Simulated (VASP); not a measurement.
# AlRu4 (P6/mmm) in VASP: notebook

Runs on AlRu4. Level: PBE. Tasks: single point.

Program: VASP 6.6.1. These are calculated values, not measurements. Logs are shortened: lines on timing, memory, paths and dates and some standing lists are left out, and cuts for length are marked.

**1. The cell of the first run**

It takes space group P6/mmm (No. 191, hexagonal). The conventional cell has a = 4.262 Å, b = 4.262 Å, c = 5.262 Å, α = 90.00°, β = 90.00°, γ = 120.00°. Al (site symmetry 6/mmm) has 12 Ru at 2.87 Å within 3.8 Å. Within 3.0 Å of Ru (site symmetry 3m) lie 5 Ru at 2.31 to 2.96 Å and 3 Al at 2.87 Å.

The cell was generated, and may not be a known phase.

**2. Single point, PBE**

Input file INCAR:

```
PREC = Accurate
ENCUT = 500
EDIFF = 1E-6
ISMEAR = 0
SIGMA = 0.2
LREAL = F
LASPH = T
NELM = 120
ALGO = Normal
ISIF = 2
LWAVE = F
LCHARG = F
GGA = PE
NBANDS = 38
GGA_COMPAT = F
```

Input file KPOINTS:

```
Automatic mesh
0
Gamma
  5 5 3
```

Input file POSCAR:

```
AlRu4
1.0
    4.2624377894     -0.0000000035      0.0000000000
   -2.1312188917      3.6913794094      0.0000000000
    0.0000000000      0.0000000000      5.2620874573
Al Ru
1 4
Direct
    0.0000000000      0.0000000000      0.5000000000
    0.3333333333      0.6666666667      0.7808923186
    0.3333333333      0.6666666667      0.2191076814
    0.6666666667      0.3333333333      0.2191076814
    0.6666666667      0.3333333333      0.7808923186
```

Potentials or basis: VASP PAW PBE potentials, release 64 (Al, Ru_pv).

Command:

```console
$ cat potpaw_PBE.64/Al/POTCAR potpaw_PBE.64/Ru_pv/POTCAR > POTCAR
$ mpirun -np 1 vasp_std > vasp.out
```

OUTCAR:

```text
PREC = Accurate
   ENCUT = 500
   EDIFF = 1E-6
   ISMEAR = 0
   LREAL = F
   LASPH = T
   NELM = 120
   ISIF = 2
   GGA = PE

 ion  position               nearest neighbor table
   1  0.000  0.000  0.500-   2 2.87   3 2.87   4 2.87   5 2.87   2 2.87   3 2.87   4 2.87   5 2.87
                             4 2.87   5 2.87   2 2.87   3 2.87
   2  0.333  0.667  0.781-   3 2.31   5 2.46   5 2.46   5 2.46   1 2.87   1 2.87   1 2.87   3 2.96

   3  0.333  0.667  0.219-   2 2.31   4 2.46   4 2.46   4 2.46   1 2.87   1 2.87   1 2.87   2 2.96

   4  0.667  0.333  0.219-   5 2.31   3 2.46   3 2.46   3 2.46   1 2.87   1 2.87   1 2.87   5 2.96

   5  0.667  0.333  0.781-   4 2.31   2 2.46   2 2.46   2 2.46   1 2.87   1 2.87   1 2.87   4 2.96

  LATTYP: Found a hexagonal cell.
 ALAT       =     4.2624377894
 C/A-ratio  =     1.2345253391

  Lattice vectors:

 A1 = (   4.2624377894,  -0.0000000035,   0.0000000000)
 A2 = (  -2.1312188917,   3.6913794094,   0.0000000000)
 A3 = (   0.0000000000,   0.0000000000,   5.2620874573)

Analysis of symmetry for initial positions (statically):
=====================================================================
 Subroutine PRICEL returns:
 Original cell was already a primitive cell.

 Routine SETGRP: Setting up the symmetry group for a
 hexagonal supercell.

 Subroutine GETGRP returns: Found 24 space group operations
 (whereof 24 operations were pure point group operations)
 out of a pool of 24 trial point group operations.

The static configuration has the point symmetry D_6h.

Analysis of symmetry for dynamics (positions and initial velocities):
=====================================================================
 Subroutine PRICEL returns:
 Original cell was already a primitive cell.

 Routine SETGRP: Setting up the symmetry group for a
 hexagonal supercell.

 Subroutine GETGRP returns: Found 24 space group operations
 (whereof 24 operations were pure point group operations)
 out of a pool of 24 trial point group operations.

The dynamic configuration has the point symmetry D_6h.

 Subroutine INISYM returns: Found 24 space group operations
 (whereof 24 operations are pure point group operations),
 and found     1 'primitive' translations

----------------------------------------------------------------------------------------

[... 82 lines left out ...]
   NELM   =    120;   NELMIN=  2; NELMDL= -5     # of ELM steps
   EDIFF  = 0.1E-05   stopping-criterion for ELM
   LREAL  =      F    real-space projection
   EDIFFG = 0.1E-04   stopping-criterion for IOM
   NSW    =      0    number of steps for IOM
   IBRION =     -1    ionic relax: 0-MD 1-quasi-New 2-CG
   NFREE  =      0    steps in history (QN), initial steepest desc. (CG)
   ISIF   =      2    stress and relaxation
   ISYM   =      2    0-nonsym 1-usesym 2-fastsym
   POTIM  = 0.5000    time-step for ionic-motion
   TEBEG  =    0.0;   TEEND  =   0.0 temperature during run
   PSTRESS=    0.0 pullay stress
   NELECT =      59.0000    total number of electrons
   NUPDOWN=      -1.0000    fix difference up-down
   EMIN   =  10.00;   EMAX   =-10.00  energy-range for DOS
   EFERMI =   0.00;   METHOD = LEGACY
   ISMEAR =     0;   SIGMA  =   0.20  broadening in eV -4-tet -1-fermi 0-gaus
   EFERMI_NEDOS =   21; number of points for ismear=-14 and -15
   IALGO  =     38    algorithm
   IMIX   =      4    mixing-type and parameters
     AMIX     =   0.40;   BMIX     =  1.00
     AMIX_MAG =   1.60;   BMIX_MAG =  1.00
  volume/ion in A,a.u.               =      16.56       111.75
  Fermi-wavevector in a.u.,A,eV,Ry     =   1.462258  2.763266 29.091942  2.138197
  Thomas-Fermi vector in A             =   2.578492
   LORBIT       =      0    0 simple, 1 ext, 2 COOP (PROOUT), +10 PAW based schemes
   GGA     = PE    functional components
   LHFCALC =     F    Hartree Fock is set to
   AEXX    =    0.0000 exact exchange contribution
   IVDW    =     0    specifies the selected vdW correction
   LEPSILON=     F    determine dielectric tensor
   LRPA    =     F    only Hartree local field effects (RPA)
 non-spin polarized calculation
 Gauss-broadening in eV      SIGMA  =   0.20
  energy-cutoff  :      500.00
  volume of cell :       82.80
 maximum number of plane-waves:      2149
 NGX is ok and might be reduce to    32

 number of electron      59.0000012 magnetization

 Free energy of the ion-electron system (eV)
  ---------------------------------------------------
  ext. energy  EPLUGINS =         0.00000000
  ---------------------------------------------------
  free energy    TOTEN  =       -38.69296152 eV

  energy without entropy =      -38.61673116  energy(sigma->0) =      -38.65484634

 E-fermi :   9.2663     XC(G=0): -12.1464

 val. band max:        9.2490462802   @ k =   0.4000   0.2000   0.3333
 cond. band min:       9.3103774094   @ k =   0.4000   0.0000   0.3333
 fundamental gap:      0.0613311292
 Fermi energy:         9.2663314859

 k-point     1 :       0.0000    0.0000    0.0000
  band No.  band energies     occupation
      1     -34.2617      2.00000
      2     -34.0229      2.00000
      3     -33.9662      2.00000
      4     -33.9662      2.00000
      5     -33.8145      2.00000
      6     -33.8145      2.00000
[... 399 lines left out ...]
     37      11.6123      0.00000
     38      12.4583      0.00000

------------------------ aborting loop because EDIFF is reached ----------------------------------------

  FORCE on cell =-STRESS in cart. coord.  units (eV):
  Direction    XX          YY          ZZ          XY          YZ          ZX
  --------------------------------------------------------------------------------------
  -------------------------------------------------------------------------------------
  Total       -0.0189273     -0.0189273      0.1938825      0.0000000     -0.0000000     -0.0000000
  in kB       -0.3662642     -0.3662642      3.7518400      0.0000000     -0.0000000     -0.0000000
  external PRESSURE =       1.0064372 kB  Pullay stress =       0.0000000 kB

 VOLUME and BASIS-vectors are now :
 -----------------------------------------------------------------------------
  energy-cutoff  :      500.00
  volume of cell :       82.80
      direct lattice vectors                 reciprocal lattice vectors
     4.262437789 -0.000000003  0.000000000     0.234607530  0.135450720  0.000000000
    -2.131218892  3.691379409  0.000000000     0.000000000  0.270901441  0.000000000
     0.000000000  0.000000000  5.262087457     0.000000000  0.000000000  0.190038651

 POSITION                                       TOTAL-FORCE (eV/Angst)
 -----------------------------------------------------------------------------------
      0.00000      0.00000      2.63104        -0.000000      0.000000      0.000000
      0.00000      2.46092      4.10912        -0.000000      0.000000     -0.048393
      0.00000      2.46092      1.15296        -0.000000     -0.000000      0.048393
      2.13122      1.23046      1.15296        -0.000000      0.000000      0.048393
      2.13122      1.23046      4.10912         0.000000     -0.000000     -0.048393
 -----------------------------------------------------------------------------------
    total drift:                               -0.000000      0.000000     -0.000000

  FREE ENERGIE OF THE ION-ELECTRON SYSTEM (eV)
  ---------------------------------------------------
  free  energy   TOTEN  =       -38.6929615203 eV

  energy  without entropy=      -38.6167311645  energy(sigma->0) =      -38.65484634
```

stdout:

```text
POSCAR found type information on POSCAR AlRu
 POSCAR found :  2 types and       5 ions
 scaLAPACK will be used
 LDA part: xc-table for (Slater+PW92), standard interpolation
 POSCAR, INCAR and KPOINTS ok, starting setup
 FFT: planning ... GRIDC
 FFT: planning ... GRID_SOFT
 FFT: planning ... GRID
 WAVECAR not read
 entering main loop
```

It took 55 s on 1 thread of Intel Xeon 8481C, shared host; peak memory 0.19 GiB.

What came out:

| Quantity | Value |
| --- | --- |
| Free energy | -38.6930 eV |
| Pressure | 0.1 GPa |
| Largest force | 0.048 eV/Å |
| Band gap on the k mesh | zero (an odd number of electrons rules out a gap without spin polarisation) |

Forces in eV/Å, atoms in the order of the input:
```
Al   0.000  0.000  0.000
Ru   0.000  0.000 -0.048
Ru   0.000  0.000  0.048
Ru   0.000  0.000  0.048
Ru   0.000  0.000 -0.048
```

Levels at points of the mesh, in eV from the Fermi level:
| k point | band 27 | band 28 | band 29 | band 30 | band 31 | band 32 |
| --- | --- | --- | --- | --- | --- | --- |
| (0.00, 0.00, 0.00) | -1.69 | -1.69 | -1.27 | -0.60 | -0.60 | 1.25 |

Caveat: the k points lie up to 0.40 Å⁻¹ apart, too coarse for converged energies and pressures of a metal.

**3. Single point, PBE**

This run uses another cell than the first one, of 21.82 Å³/atom.

Input file INCAR:

```
PREC = Accurate ; ENCUT = 500
EDIFF = 1E-6 ; ISMEAR = 0
SIGMA = 0.2 ; LREAL = False
LASPH = True ; NELM = 120
ALGO = Normal ; ISIF = 2
LWAVE = False ; LCHARG = False
GGA = PE ; NBANDS = 38
GGA_COMPAT = False
```

Input file KPOINTS:

```
regular mesh
0
Gamma
  6 6 2
```

Input file POSCAR:

```
AlRu4
1.0
    4.0829101403      0.0000000036      0.0000000000
   -2.0414550733      3.5359039011      0.0000000000
    0.0000000000      0.0000000000      7.5568214877
Al Ru
1 4
Direct
    0.0000000000      0.0000000000      0.5000000000
    0.3333333333      0.6666666667      0.0000000000
    0.6666666667      0.3333333333      0.0000000000
    0.0000000000      0.0000000000      0.1771936669
    0.0000000000      0.0000000000      0.8228063331
```

Potentials or basis: VASP PAW PBE potentials, release 64 (Al, Ru_pv).

Command:

```console
$ cat potpaw_PBE.64/Al/POTCAR potpaw_PBE.64/Ru_pv/POTCAR > POTCAR
$ mpirun -np 1 vasp_std > vasp.out
```

Wall time 56 s (1 thread of Intel Xeon 8481C, shared host); peak memory 0.23 GiB.

Results (log left out):

| Quantity | Value |
| --- | --- |
| Free energy | -35.7125 eV |
| Pressure | 0.0 GPa |
| Largest force | 0.006 eV/Å |
| Band gap on the k mesh | zero (an odd number of electrons rules out a gap without spin polarisation) |

Forces on the atoms (eV/Å):
```
Al   0.000  0.000  0.000
Ru   0.000  0.000  0.000
Ru   0.000  0.000  0.000
Ru   0.000  0.000 -0.006
Ru   0.000  0.000  0.006
```

Levels at points of the mesh, in eV from the Fermi level:
| k point | band 26 | band 27 | band 28 | band 29 | band 30 | band 31 | band 32 | band 33 |
| --- | --- | --- | --- | --- | --- | --- | --- | --- |
| (0.00, 0.00, 0.00) | -1.42 | -1.21 | -0.41 | -0.05 | 0.60 | 0.60 | 0.67 | 0.67 |
| (0.50, 0.00, 0.00) | -1.28 | -1.25 | -0.78 | -0.73 | -0.48 | -0.16 | 1.00 | 1.70 |
| (0.00, 0.00, 0.50) | -1.41 | -1.41 | -0.04 | 0.53 | 0.53 | 0.77 | 0.77 | 0.98 |
| (0.50, 0.00, 0.50) | -1.50 | -1.22 | -0.85 | -0.83 | -0.40 | 1.05 | 1.30 | 1.61 |

Caveat: the k points lie up to 0.42 Å⁻¹ apart, too coarse for converged energies and pressures of a metal.

The gap in the log of VASP goes by the Fermi energy; the results here count the filled bands.